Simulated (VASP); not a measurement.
# HoS4 (Pm-3m) in VASP: a series of runs, part 2 of 2

VASP 6.6.1.

**5. Single point, PBE**

This run uses another cell than the first one, of 28.02 Å³/atom.

The input, INCAR:

```
SYSTEM = HoS4
PREC = Accurate ; ENCUT = 500
EDIFF = 1E-6 ; ISMEAR = 0
SIGMA = 0.1 ; LREAL = .False.
LASPH = .True. ; NELM = 200
ALGO = Normal ; ISIF = 2
LWAVE = .False. ; LCHARG = .True.
GGA = PE ; LELF = .True.
LVHAR = .True. ; NBANDS = 24
GGA_COMPAT = .False. ; LMAXMIX = 6
```

The input, KPOINTS:

```
regular mesh
0
Gamma
  8 8 8
  0 0 0
```

The input, POSCAR:

```
HoS4
1.0
    5.1939770975      0.0000000000      0.0000000000
    0.0000000000      5.1939770975      0.0000000000
    0.0000000000      0.0000000000      5.1939770975
Ho S
1 4
Direct
    0.0000000000      0.0000000000      0.0000000000
    0.5000000000      0.5000000000      0.5000000000
    0.5000000000      0.0000000000      0.0000000000
    0.0000000000      0.5000000000      0.0000000000
    0.0000000000      0.0000000000      0.5000000000
```

Potentials or basis: VASP PAW PBE potentials, release 64 (Ho_3, S), 4f in core.

Command:

```bash
> cat potpaw_PBE.64/Ho_3/POTCAR potpaw_PBE.64/S/POTCAR > POTCAR
> mpirun -np 1 vasp_std > vasp.out
```

OUTCAR:

```text
SYSTEM = HoS4
   PREC = Accurate
   ENCUT = 500
   EDIFF = 1E-6
   ISMEAR = 0
   LREAL = .False.
   LASPH = .True.
   NELM = 200
   ISIF = 2
   GGA = PE

 ion  position               nearest neighbor table
   1  0.000  0.000  0.000-   3 2.60   4 2.60   5 2.60   5 2.60   4 2.60   3 2.60
   2  0.500  0.500  0.500-
   3  0.500  0.000  0.000-   1 2.60   1 2.60
   4  0.000  0.500  0.000-   1 2.60   1 2.60
   5  0.000  0.000  0.500-   1 2.60   1 2.60

  LATTYP: Found a simple cubic cell.
 ALAT       =     5.1939770975

  Lattice vectors:

 A1 = (   5.1939770975,   0.0000000000,   0.0000000000)
 A2 = (   0.0000000000,   5.1939770975,   0.0000000000)
 A3 = (   0.0000000000,   0.0000000000,   5.1939770975)

Analysis of symmetry for initial positions (statically):
=====================================================================
 Subroutine PRICEL returns:
 Original cell was already a primitive cell.

 Routine SETGRP: Setting up the symmetry group for a
 simple cubic supercell.

 Subroutine GETGRP returns: Found 48 space group operations
 (whereof 48 operations were pure point group operations)
 out of a pool of 48 trial point group operations.

The static configuration has the point symmetry O_h .

Analysis of symmetry for dynamics (positions and initial velocities):
=====================================================================
 Subroutine PRICEL returns:
 Original cell was already a primitive cell.

 Routine SETGRP: Setting up the symmetry group for a
 simple cubic supercell.

 Subroutine GETGRP returns: Found 48 space group operations
 (whereof 48 operations were pure point group operations)
 out of a pool of 48 trial point group operations.

The dynamic configuration has the point symmetry O_h .

 Subroutine INISYM returns: Found 48 space group operations
 (whereof 48 operations are pure point group operations),
 and found     1 'primitive' translations

[... 115 lines left out ...]
   ISMEAR =     0;   SIGMA  =   0.10  broadening in eV -4-tet -1-fermi 0-gaus
   EFERMI_NEDOS =   21; number of points for ismear=-14 and -15
   IALGO  =     38    algorithm
   IMIX   =      4    mixing-type and parameters
     AMIX     =   0.40;   BMIX     =  1.00
     AMIX_MAG =   1.60;   BMIX_MAG =  1.00
  volume/ion in A,a.u.               =      28.02       189.12
  Fermi-wavevector in a.u.,A,eV,Ry     =   1.010988  1.910491 13.906478  1.022097
  Thomas-Fermi vector in A             =   2.144011
   LORBIT       =      0    0 simple, 1 ext, 2 COOP (PROOUT), +10 PAW based schemes
   GGA     = PE    functional components
   LHFCALC =     F    Hartree Fock is set to
   AEXX    =    0.0000 exact exchange contribution
   IVDW    =     0    specifies the selected vdW correction
   LEPSILON=     F    determine dielectric tensor
   LRPA    =     F    only Hartree local field effects (RPA)
 non-spin polarized calculation
 Gauss-broadening in eV      SIGMA  =   0.10
  energy-cutoff  :      500.00
  volume of cell :      140.12
 maximum number of plane-waves:      3590
 NGX is ok and might be reduce to    40
   NGX = 19   NGY = 19   NGZ = 19

 number of electron      33.0000005 magnetization

 Free energy of the ion-electron system (eV)
  ---------------------------------------------------
  ext. energy  EPLUGINS =         0.00000000
  ---------------------------------------------------
  free energy    TOTEN  =       -19.68952714 eV

  energy without entropy =      -19.64719687  energy(sigma->0) =      -19.66836200

 E-fermi :   0.7556     XC(G=0):  -8.5983

 val. band max:        0.7497916482   @ k =   0.5000   0.0000   0.0000
 cond. band min:       0.7651565430   @ k =   0.3750   0.2500   0.1250
 fundamental gap:      0.0153648948
 Fermi energy:         0.7555884737

 k-point     1 :       0.0000    0.0000    0.0000
  band No.  band energies     occupation
      1     -21.4320      2.00000
      2     -21.4320      2.00000
      3     -21.4320      2.00000
      4     -11.1751      2.00000
      5     -10.2483      2.00000
      6     -10.2483      2.00000
[... 637 lines left out ...]
     23       7.3559      0.00000
     24       9.4159      0.00000

 [... further k-points ...]
[... 5 lines left out ...]
  --------------------------------------------------------------------------------------
  -------------------------------------------------------------------------------------
  Total        0.1155954      0.1155954      0.1155954      0.0000000     -0.0000000      0.0000000
  in kB        1.3217558      1.3217558      1.3217558      0.0000000     -0.0000000      0.0000000
  external PRESSURE =       1.3217558 kB  Pullay stress =       0.0000000 kB

 VOLUME and BASIS-vectors are now :
 -----------------------------------------------------------------------------
  energy-cutoff  :      500.00
  volume of cell :      140.12
      direct lattice vectors                 reciprocal lattice vectors
     5.193977098  0.000000000  0.000000000     0.192530691  0.000000000  0.000000000
     0.000000000  5.193977098  0.000000000     0.000000000  0.192530691  0.000000000
     0.000000000  0.000000000  5.193977098     0.000000000  0.000000000  0.192530691

 POSITION                                       TOTAL-FORCE (eV/Angst)
 -----------------------------------------------------------------------------------
      0.00000      0.00000      0.00000         0.000000      0.000000      0.000000
      2.59699      2.59699      2.59699         0.000000      0.000000      0.000000
      2.59699      0.00000      0.00000         0.000000      0.000000      0.000000
      0.00000      2.59699      0.00000         0.000000      0.000000      0.000000
      0.00000      0.00000      2.59699         0.000000      0.000000      0.000000
 -----------------------------------------------------------------------------------
    total drift:                                0.000000      0.000000     -0.000000

  FREE ENERGIE OF THE ION-ELECTRON SYSTEM (eV)
  ---------------------------------------------------
  free  energy   TOTEN  =       -19.6895271440 eV

  energy  without entropy=      -19.6471968655  energy(sigma->0) =      -19.66836200
```

OSZICAR:

```text
N       E                     dE             d eps       ncg     rms          rms(c)
DAV:   1     0.239004132000E+03    0.23900E+03   -0.12639E+04  1792   0.114E+03
DAV:   2     0.344524963023E+01   -0.23556E+03   -0.22420E+03  2712   0.333E+02
DAV:   3    -0.205090643475E+02   -0.23954E+02   -0.22517E+02  2656   0.877E+01
[... 13 lines left out ...]
DAV:  17    -0.196895432215E+02   -0.84914E-05   -0.93798E-05  2360   0.467E-02    0.360E-02
DAV:  18    -0.196895352087E+02    0.80128E-05   -0.61317E-06  2072   0.126E-02    0.252E-02
DAV:  19    -0.196895305602E+02    0.46485E-05   -0.32740E-06  1920   0.895E-03    0.147E-02
DAV:  20    -0.196895276767E+02    0.28835E-05   -0.17708E-06  1416   0.746E-03    0.631E-03
DAV:  21    -0.196895271440E+02    0.53277E-06   -0.17449E-06  1344   0.668E-03
   1 F= -.19689527E+02 E0= -.19668362E+02  d E =-.423303E-01
```

stdout:

```text
POSCAR found type information on POSCAR HoS
 POSCAR found :  2 types and       5 ions
 scaLAPACK will be used
 LDA part: xc-table for (Slater+PW92), standard interpolation
 POSCAR, INCAR and KPOINTS ok, starting setup
 FFT: planning ... GRIDC
 FFT: planning ... GRID_SOFT
 FFT: planning ... GRID
 WAVECAR not read
 entering main loop
```

Run time: 90 s. Hardware: 1 thread of AMD EPYC 9R45 (Zen 5), shared host; peak memory 0.26 GiB.

What came out:

```
Free energy            : -19.6895 eV
Pressure               : 0.1 GPa
Band gap on the k mesh : zero (an odd number of electrons rules out a gap without spin polarisation)
```

Caveat: spin-orbit coupling is left out, which moves the levels of the heavy elements; the 4f electrons are frozen in the core, so they carry no moment and show no levels; the run has no spin polarisation.

**6. The runs side by side**

| task | cell | k mesh | gap on the mesh (eV) | pressure (GPa) |
| --- | --- | --- | --- | --- |
| single point | a = 5.080 Å, 5 atoms | 4 × 4 × 4 | none | 3.5 |
| single point | a = 5.191 Å, 5 atoms | 4 × 4 × 4 | none | 0.2 |
| relaxation of cell and atoms | relaxed from a = 5.080 Å, 5 atoms | 4 × 4 × 4 | none | 0.0 |
| single point | a = 5.194 Å, 5 atoms | 8 × 8 × 8 | none | 0.1 |

Alike in all rows: level PBE; potentials or basis VASP PAW PBE potentials, release 64 (Ho_3, S), 4f in core; no spin polarisation; cutoff (eV) 500; smearing gaussian 0.1 eV.

Caveats: spin-orbit coupling is left out, which moves the levels of the heavy elements; the 4f electrons are frozen in the core, so they carry no moment and show no levels; the run has no spin polarisation; the cell stands under pressure (at least some runs).

Total energies depend on the potentials used, so only differences within one code and one set of settings carry meaning.

The gap in the log of VASP goes by the Fermi energy; the results here count the filled bands.